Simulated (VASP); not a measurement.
# BN (P6_3mc) in VASP: a series of runs

The runs below take BN through single point, with r2SCAN.

All numbers are computed with VASP 6.6.1; they aren't measurements. Logs are shortened: lines on timing, memory, paths and dates and some standing lists are left out, and cuts for length are marked.

### Step 1. The cell of the first run

The structure is hexagonal, space group P6_3mc (No. 186). Conventional cell: a = 2.452 Å, b = 2.452 Å, c = 4.565 Å, α = 90.00°, β = 90.00°, γ = 120.00°. Within 2.0 Å of B (site symmetry 3m) lie 4 N at 1.53 to 1.71 Å. N (site symmetry 3m) has 4 B at 1.53 to 1.71 Å within 2.0 Å.

### Step 2. Single point, r2SCAN (strain -0.040 along x and y, +0.080 along z)

Input file POSCAR:

```
BN
1.0
    2.4517820176      0.0000000000      0.0000000000
   -1.2258910088      2.1233055118      0.0000000000
    0.0000000000      0.0000000000      4.5650034000
B N
2 2
Direct
    0.6666666667      0.3333333333      0.9997240000
    0.3333333333      0.6666666667      0.4997240000
    0.6666666667      0.3333333333      0.6252760000
    0.3333333333      0.6666666667      0.1252760000
```

Input file INCAR.step1:

```
PREC     = Accurate       # precision mode
ENCUT    = 660            # plane-wave cutoff, eV
ISMEAR   = 0              # smearing method
SIGMA    = 0.05           # smearing width, eV
LREAL    = F              # projectors in reciprocal space
LASPH    = T              # aspherical terms in the spheres
NELM     = 120            # most SCF steps
NBANDS   = 16             # bands
GGA      = PE             # functional
ALGO     = Normal         # electronic algorithm
EDIFF    = 1E-5           # SCF threshold, eV
LWAVE    = T              # write WAVECAR
LCHARG   = F              # write CHGCAR
GGA_COMPAT= F
```

Input file INCAR.step2:

```
PREC     = Accurate       # precision mode
ENCUT    = 660            # plane-wave cutoff, eV
EDIFF    = 1E-6           # SCF threshold, eV
ISMEAR   = 0              # smearing method
SIGMA    = 0.05           # smearing width, eV
LREAL    = F              # projectors in reciprocal space
LASPH    = T              # aspherical terms in the spheres
NELM     = 120            # most SCF steps
ALGO     = Normal         # electronic algorithm
ISIF     = 2              # what is computed and relaxed
LWAVE    = F              # write WAVECAR
LCHARG   = F              # write CHGCAR
METAGGA  = R2SCAN         # meta-GGA
LMIXTAU  = T            
NBANDS   = 16             # bands
ISTART   = 1            
GGA_COMPAT= F
```

Input file KPOINTS:

```
regular mesh
0
Gamma
  12 12 6
```

Potentials or basis: VASP PAW PBE potentials, release 64 (B, N).

Run with:

```console
> cat potpaw_PBE.64/B/POTCAR potpaw_PBE.64/N/POTCAR > POTCAR
> cp INCAR.step1 INCAR
> mpirun -np 1 vasp_std > vasp.out
> cp INCAR.step2 INCAR
> mpirun -np 1 vasp_std > vasp.out
```

OUTCAR:

```text
PREC = Accurate
   ENCUT = 660
   EDIFF = 1E-6
   ISMEAR = 0
   LREAL = F
   LASPH = T
   NELM = 120
   ISIF = 2
   METAGGA = R2SCAN
   ISTART = 1

 ion  position               nearest neighbor table
   1  0.667  0.333  1.000-   4 1.53   4 1.53   4 1.53   3 1.71
   2  0.333  0.667  0.500-   3 1.53   3 1.53   3 1.53   4 1.71
   3  0.667  0.333  0.625-   2 1.53   2 1.53   2 1.53   1 1.71
   4  0.333  0.667  0.125-   1 1.53   1 1.53   1 1.53   2 1.71

  LATTYP: Found a hexagonal cell.
 ALAT       =     2.4517820176
 C/A-ratio  =     1.8619124242

  Lattice vectors:

 A1 = (   2.4517820176,   0.0000000000,   0.0000000000)
 A2 = (  -1.2258910088,   2.1233055118,   0.0000000000)
 A3 = (   0.0000000000,   0.0000000000,   4.5650034000)

Analysis of symmetry for initial positions (statically):
=====================================================================
 Subroutine PRICEL returns:
 Original cell was already a primitive cell.

 Routine SETGRP: Setting up the symmetry group for a
 hexagonal supercell.

 Subroutine GETGRP returns: Found 12 space group operations
 (whereof  6 operations were pure point group operations)
 out of a pool of 24 trial point group operations.

The static configuration has the point symmetry C_3v.
 The point group associated with its full space group is C_6v.

Analysis of symmetry for dynamics (positions and initial velocities):
=====================================================================
 Subroutine PRICEL returns:
 Original cell was already a primitive cell.

 Routine SETGRP: Setting up the symmetry group for a
 hexagonal supercell.

 Subroutine GETGRP returns: Found 12 space group operations
 (whereof  6 operations were pure point group operations)
 out of a pool of 24 trial point group operations.

The dynamic configuration has the point symmetry C_3v.
 The point group associated with its full space group is C_6v.

 Subroutine INISYM returns: Found 12 space group operations
 (whereof  6 operations are pure point group operations),
 and found     1 'primitive' translations

----------------------------------------------------------------------------------------

                                     Primitive cell

  volume of cell :      23.7649

  direct lattice vectors                    reciprocal lattice vectors
     2.451782018  0.000000000  0.000000000     0.407866602  0.235481892  0.000000000
    -1.225891009  2.123305512  0.000000000     0.000000000  0.470963785  0.000000000
     0.000000000  0.000000000  4.565003400     0.000000000  0.000000000  0.219057887

  length of vectors
     2.451782018  2.451782018  4.565003400     0.470963785  0.470963785  0.219057887

  position of ions in fractional coordinates (direct lattice)
     0.666666667  0.333333333  0.999724000
     0.333333333  0.666666667  0.499724000
     0.666666667  0.333333333  0.625276000
     0.333333333  0.666666667  0.125276000

  ion indices of the primitive-cell ions
   primitive index   ion index
                 1           1
                 2           2
                 3           3
                 4           4

----------------------------------------------------------------------------------------

 KPOINTS: regular mesh

Automatic generation of k-mesh.
 Grid dimensions read from file:
 generate k-points for:   12   12    6

 Generating k-lattice:

  Cartesian coordinates                     Fractional coordinates (reciprocal lattice)
     0.033988883  0.019623491  0.000000000     0.083333333 -0.000000000  0.000000000
     0.000000000  0.039246982  0.000000000     0.000000000  0.083333333  0.000000000
     0.000000000  0.000000000  0.036509648     0.000000000  0.000000000  0.166666667

  Length of vectors
     0.039246982  0.039246982  0.036509648

  Shift w.r.t. Gamma in fractional coordinates (k-lattice)
     0.000000000  0.000000000  0.000000000

 Subroutine IBZKPT returns following result:
 ===========================================

 Found     76 irreducible k-points:

 Following reciprocal coordinates:
            Coordinates               Weight
  0.000000  0.000000  0.000000      1.000000
  0.083333  0.000000  0.000000      6.000000
  0.166667  0.000000  0.000000      6.000000
  0.250000  0.000000  0.000000      6.000000
  0.333333  0.000000  0.000000      6.000000
  0.416667  0.000000  0.000000      6.000000
[... 16 lines left out ...]
  0.250000  0.000000  0.166667     12.000000
  0.333333  0.000000  0.166667     12.000000
 [... further k-points ...]
   k-points           NKPTS =     76   k-points in BZ     NKDIM =     76   number of bands    NBANDS=     16
   number of dos      NEDOS =    301   number of ions     NIONS =      4
   total plane-waves  NPLWV =  23040
   dimension x,y,z NGX =    24 NGY =   24 NGZ =   40
   dimension x,y,z NGXF=    48 NGYF=   48 NGZF=   80
   ions per type =               2   2
   NGX,Y,Z   is equivalent  to a cutoff of  16.27, 16.27, 14.57 a.u.
[... 38 lines left out ...]
   AEXX    =    0.0000 exact exchange contribution
   IVDW    =     0    specifies the selected vdW correction
   LEPSILON=     F    determine dielectric tensor
   LRPA    =     F    only Hartree local field effects (RPA)
 non-spin polarized calculation
 Gauss-broadening in eV      SIGMA  =   0.05
  energy-cutoff  :      660.00
  volume of cell :       23.76
 maximum number of plane-waves:       932
 NGX is ok and might be reduce to    24

 number of electron      16.0000001 magnetization

 Free energy of the ion-electron system (eV)
  ---------------------------------------------------
  ext. energy  EPLUGINS =         0.00000000
  ---------------------------------------------------
  free energy    TOTEN  =       -37.61639950 eV

  energy without entropy =      -37.61639950  energy(sigma->0) =      -37.61639950

 E-fermi :   7.8204     XC(G=0): -13.6034

 val. band max:        7.5565722864   @ k =   0.0000   0.0000   0.0000
 cond. band min:      12.7733139613   @ k =   0.3333   0.3333   0.0000
 fundamental gap:      5.2167416749
 Fermi energy:         7.8203731394

 k-point     1 :       0.0000    0.0000    0.0000
  band No.  band energies     occupation
      1     -14.1297      2.00000
      2     -10.9646      2.00000
      3      -4.0923      2.00000
      4       6.1462      2.00000
      5       6.1462      2.00000
      6       6.4374      2.00000
[... 8 lines left out ...]
     15      20.6132      0.00000
     16      23.0122      0.00000

 k-point     2 :       0.0833    0.0000    0.0000
  band No.  band energies     occupation
      1     -13.9593      2.00000
      2     -10.8197      2.00000
      3      -3.9171      2.00000
      4       5.3701      2.00000
      5       5.8291      2.00000
      6       6.3438      2.00000
[... 8 lines left out ...]
     15      21.2628      0.00000
     16      22.8176      0.00000

 k-point     3 :       0.1667    0.0000    0.0000
  band No.  band energies     occupation
      1     -13.4537      2.00000
      2     -10.3973      2.00000
      3      -3.3989      2.00000
      4       3.4809      2.00000
      5       5.0827      2.00000
      6       5.1645      2.00000
[... 8 lines left out ...]
     15      22.2911      0.00000
     16      22.9044      0.00000

 k-point     4 :       0.2500    0.0000    0.0000
  band No.  band energies     occupation
      1     -12.6330      2.00000
      2      -9.7451      2.00000
      3      -2.5620      2.00000
      4       1.1905      2.00000
      5       3.1046      2.00000
      6       4.2446      2.00000
[... 8 lines left out ...]
     15      23.5822      0.00000
     16      23.9879      0.00000
[... 324 lines left out ...]
 k-point    22 :       0.1667    0.0000    0.1667
  band No.  band energies     occupation
      1     -13.3170      2.00000
      2     -10.7396      2.00000
      3      -2.7852      2.00000
      4       3.5782      2.00000
      5       4.7848      2.00000
      6       5.1777      2.00000
[... 8 lines left out ...]
     15      22.3416      0.00000
     16      22.8678      0.00000

 k-point    23 :       0.2500    0.0000    0.1667
  band No.  band energies     occupation
      1     -12.5009      2.00000
      2     -10.0573      2.00000
      3      -2.0197      2.00000
      4       1.3224      2.00000
      5       2.8525      2.00000
      6       4.3461      2.00000
[... 8 lines left out ...]
     15      23.2915      0.00000
     16      24.0706      0.00000

 k-point    24 :       0.3333    0.0000    0.1667
  band No.  band energies     occupation
      1     -11.4238      2.00000
      2      -9.2496      2.00000
      3      -1.4385      2.00000
      4      -0.4299      2.00000
      5       0.7834      2.00000
      6       3.6434      2.00000
[... 8 lines left out ...]
     15      24.5977      0.00000
     16      24.6793      0.00000

 [... further k-points ...]

------------------------ aborting loop because EDIFF is reached ----------------------------------------

  FORCE on cell =-STRESS in cart. coord.  units (eV):
  Direction    XX          YY          ZZ          XY          YZ          ZX
  --------------------------------------------------------------------------------------
  -------------------------------------------------------------------------------------
  Total        6.1123905      6.1123905    -10.1645256      0.0000000      0.0000000      0.0000000
  in kB      412.0844522    412.0844522   -685.2708338      0.0000000      0.0000000      0.0000000
  external PRESSURE =      46.2993568 kB  Pullay stress =       0.0000000 kB

 VOLUME and BASIS-vectors are now :
 -----------------------------------------------------------------------------
  energy-cutoff  :      660.00
  volume of cell :       23.76
      direct lattice vectors                 reciprocal lattice vectors
     2.451782018  0.000000000  0.000000000     0.407866602  0.235481892  0.000000000
    -1.225891009  2.123305512  0.000000000     0.000000000  0.470963785  0.000000000
     0.000000000  0.000000000  4.565003400     0.000000000  0.000000000  0.219057887

 POSITION                                       TOTAL-FORCE (eV/Angst)
 -----------------------------------------------------------------------------------
      1.22589      0.70777      4.56374         0.000000      0.000000      0.657220
     -0.00000      1.41554      2.28124        -0.000000     -0.000000      0.657220
      1.22589      0.70777      2.85439        -0.000000      0.000000     -0.657220
     -0.00000      1.41554      0.57189         0.000000      0.000000     -0.657220
 -----------------------------------------------------------------------------------
    total drift:                               -0.000000     -0.000000     -0.000394

  FREE ENERGIE OF THE ION-ELECTRON SYSTEM (eV)
  ---------------------------------------------------
  free  energy   TOTEN  =       -37.6163994954 eV

  energy  without entropy=      -37.6163994954  energy(sigma->0) =      -37.61639950
```

Run time: 2.2 min. Hardware: 1 thread of Intel Xeon 8481C, shared host; peak memory 0.18 GiB.

What came out:

* Free energy: -37.6164 eV
* Pressure: 4.6 GPa
* Largest force: 0.657 eV/Å
* Band gap on the k mesh: 5.22 eV (least direct gap 5.25 eV)

Forces on the atoms (eV/Å):
```
B    0.000  0.000  0.657
B    0.000  0.000  0.657
N    0.000  0.000 -0.657
N    0.000  0.000 -0.657
```

Caveat: the cell differs from its parent crystal (strain -0.040 along x and y, +0.080 along z); the stress differs along the axes, from -69 to 41 GPa; the PAW data sets were made with another functional, which shifts forces and pressure a little. A k mesh can miss the band edges.

### Step 3. Single point, r2SCAN (strain +0.040 along x and y, +0.000 along z)

Input file POSCAR:

```
BN
1.0
    2.6560971858      0.0000000000      0.0000000000
   -1.3280485929      2.3002476378      0.0000000000
    0.0000000000      0.0000000000      4.2268550000
B N
2 2
Direct
    0.6666666667      0.3333333333      0.9997240000
    0.3333333333      0.6666666667      0.4997240000
    0.6666666667      0.3333333333      0.6252760000
    0.3333333333      0.6666666667      0.1252760000
```

Input file INCAR.step1:

```
ALGO     = Normal         # electronic algorithm
EDIFF    = 1E-5           # SCF threshold, eV
ENCUT    = 660            # plane-wave cutoff, eV
GGA      = PE             # functional
GGA_COMPAT= False        
ISMEAR   = 0              # smearing method
LASPH    = True           # aspherical terms in the spheres
LCHARG   = False          # write CHGCAR
LREAL    = False          # projectors in reciprocal space
LWAVE    = True           # write WAVECAR
NBANDS   = 16             # bands
NELM     = 120            # most SCF steps
PREC     = Accurate       # precision mode
SIGMA    = 0.05           # smearing width, eV
```

Input file INCAR.step2:

```
ALGO     = Normal         # electronic algorithm
EDIFF    = 1E-6           # SCF threshold, eV
ENCUT    = 660            # plane-wave cutoff, eV
GGA_COMPAT= False        
ISIF     = 2              # what is computed and relaxed
ISMEAR   = 0              # smearing method
ISTART   = 1            
LASPH    = True           # aspherical terms in the spheres
LCHARG   = False          # write CHGCAR
LMIXTAU  = True         
LREAL    = False          # projectors in reciprocal space
LWAVE    = False          # write WAVECAR
METAGGA  = R2SCAN         # meta-GGA
NBANDS   = 16             # bands
NELM     = 120            # most SCF steps
PREC     = Accurate       # precision mode
SIGMA    = 0.05           # smearing width, eV
```

Input file KPOINTS:

```
k-points
0
Gamma
  12 12 6
```

Potentials or basis: VASP PAW PBE potentials, release 64 (B, N).

Run with:

```console
> cat potpaw_PBE.64/B/POTCAR potpaw_PBE.64/N/POTCAR > POTCAR
> cp INCAR.step1 INCAR
> mpirun -np 1 vasp_std > vasp.out
> cp INCAR.step2 INCAR
> mpirun -np 1 vasp_std > vasp.out
```

Run time: 1.8 min. Hardware: 1 thread of Intel Xeon 8481C, shared host; peak memory 0.18 GiB.

It converged, with:

```yaml
Free_energy: -38.0009 eV
Pressure: -28.5 GPa
Largest_force: 0.030 eV/Å
Band_gap_on_the_k_mesh: 5.93 eV (least direct gap 8.17 eV)
```

Forces on the atoms (eV/Å):
```
B    0.000  0.000 -0.030
B    0.000  0.000 -0.030
N    0.000  0.000  0.030
N    0.000  0.000  0.030
```

Stress tensor (GPa, compression positive):
```
-38.80   0.00   0.00
  0.00 -38.80   0.00
  0.00   0.00  -7.86
```

Levels at points of the mesh, in eV from the valence-band top:
```csv
k point,band 6,band 7,band 8,band 9,band 10,band 11
"(0.00, 0.00, 0.00)",-0.19,0.00,0.00,8.34,8.34,8.35
"(0.50, 0.00, 0.00)",-4.95,-4.20,-1.85,6.55,8.50,10.61
"(0.00, 0.00, 0.50)",-1.28,-1.28,-1.28,8.78,8.78,9.95
"(0.50, 0.00, 0.50)",-3.65,-3.26,-3.26,6.87,6.87,10.35
```

Caveat: the cell differs from its parent crystal (strain +0.040 along x and y, +0.000 along z); the stress differs along the axes, from -39 to -8 GPa; the PAW data sets were made with another functional, which shifts forces and pressure a little. A k mesh can miss the band edges.

### Step 4. Single point, r2SCAN (strain +0.080 along x and y, +0.000 along z)

POSCAR, as its differences from that of step 3:

```diff
@@ -2,4 +2,4 @@
 1.0
-    2.6560971858      0.0000000000      0.0000000000
-   -1.3280485929      2.3002476378      0.0000000000
+    2.7582547698      0.0000000000      0.0000000000
+   -1.3791273849      2.3887187008      0.0000000000
     0.0000000000      0.0000000000      4.2268550000
```

Input file INCAR.step1:

```
SYSTEM = BN
PREC = Accurate
ENCUT = 660
ISMEAR = 0
SIGMA = 0.05
LREAL = .False.
LASPH = .True.
NELM = 120
NBANDS = 16
GGA = PE
ALGO = Normal
EDIFF = 1E-5
LWAVE = .True.
LCHARG = .False.
GGA_COMPAT = .False.
```

Input file INCAR.step2:

```
SYSTEM = BN
PREC = Accurate
ENCUT = 660
EDIFF = 1E-6
ISMEAR = 0
SIGMA = 0.05
LREAL = .False.
LASPH = .True.
NELM = 120
ALGO = Normal
ISIF = 2
LWAVE = .False.
LCHARG = .False.
METAGGA = R2SCAN
LMIXTAU = .True.
NBANDS = 16
ISTART = 1
GGA_COMPAT = .False.
```

Input file KPOINTS:

```
regular mesh
0
Gamma
  12 12 6
  0 0 0
```

Run with:

```console
> cat potpaw_PBE.64/B/POTCAR potpaw_PBE.64/N/POTCAR > POTCAR
> cp INCAR.step1 INCAR
> mpirun -np 1 vasp_std > vasp.out
> cp INCAR.step2 INCAR
> mpirun -np 1 vasp_std > vasp.out
```

It took 3.3 min on 1 thread of Intel Xeon 8481C, shared host; peak memory 0.18 GiB.

The run converged. Its results:

* Free energy: -37.3564 eV
* Pressure: -44.8 GPa
* Largest force: 0.214 eV/Å
* Band gap on the k mesh: 5.87 eV (least direct gap 6.82 eV)

Forces in eV/Å, atoms in the order of the input:
```
B    0.000  0.000 -0.214
B    0.000  0.000 -0.214
N    0.000  0.000  0.214
N    0.000  0.000  0.214
```

Stress tensor (GPa, compression positive):
```
-61.76   0.00   0.00
  0.00 -61.76   0.00
  0.00   0.00 -10.92
```

Levels at points of the mesh, in eV from the valence-band top:
| k point | band 5 | band 6 | band 7 | band 8 | band 9 | band 10 | band 11 | band 12 |
| --- | --- | --- | --- | --- | --- | --- | --- | --- |
| (0.00, 0.00, 0.00) | -2.41 | -0.23 | 0.00 | 0.00 | 6.82 | 7.72 | 7.72 | 8.22 |
| (0.50, 0.00, 0.00) | -6.45 | -4.80 | -3.99 | -1.57 | 5.87 | 8.31 | 9.94 | 10.32 |
| (0.00, 0.00, 0.50) | -1.35 | -1.35 | -1.35 | -1.35 | 7.50 | 7.50 | 9.33 | 9.33 |
| (0.50, 0.00, 0.50) | -3.46 | -3.46 | -2.91 | -2.91 | 6.46 | 6.46 | 10.14 | 10.14 |

Caveat: the cell differs from its parent crystal (strain +0.080 along x and y, +0.000 along z); the stress differs along the axes, from -62 to -11 GPa; the PAW data sets were made with another functional, which shifts forces and pressure a little.

### Step 5. Overview

```tsv
cell	gap on the mesh (eV)	pressure (GPa)	largest force (eV/Å)
a = 2.452, b = 2.452, c = 4.565 Å, angles 90.0, 90.0, 120.0°, 4 atoms	5.22	4.6	0.66
a = 2.656, b = 2.656, c = 4.227 Å, angles 90.0, 90.0, 120.0°, 4 atoms	5.93	-28.5	0.03
a = 2.758, b = 2.758, c = 4.227 Å, angles 90.0, 90.0, 120.0°, 4 atoms	5.87	-44.8	0.21
```

Alike in all rows: task single point; level r2SCAN; potentials or basis VASP PAW PBE potentials, release 64 (B, N); no spin polarisation; k mesh 12 × 12 × 6; cutoff (eV) 660; smearing gaussian 0.05 eV.

Caveats: the PAW data sets were made with another functional, which shifts forces and pressure a little; the stress differs along the axes, from -69 to 41 GPa (at least some runs); the stress differs along the axes, from -39 to -8 GPa (at least some runs); the stress differs along the axes, from -62 to -11 GPa (at least some runs).

Absolute energies hang on the potentials; compare differences alone.
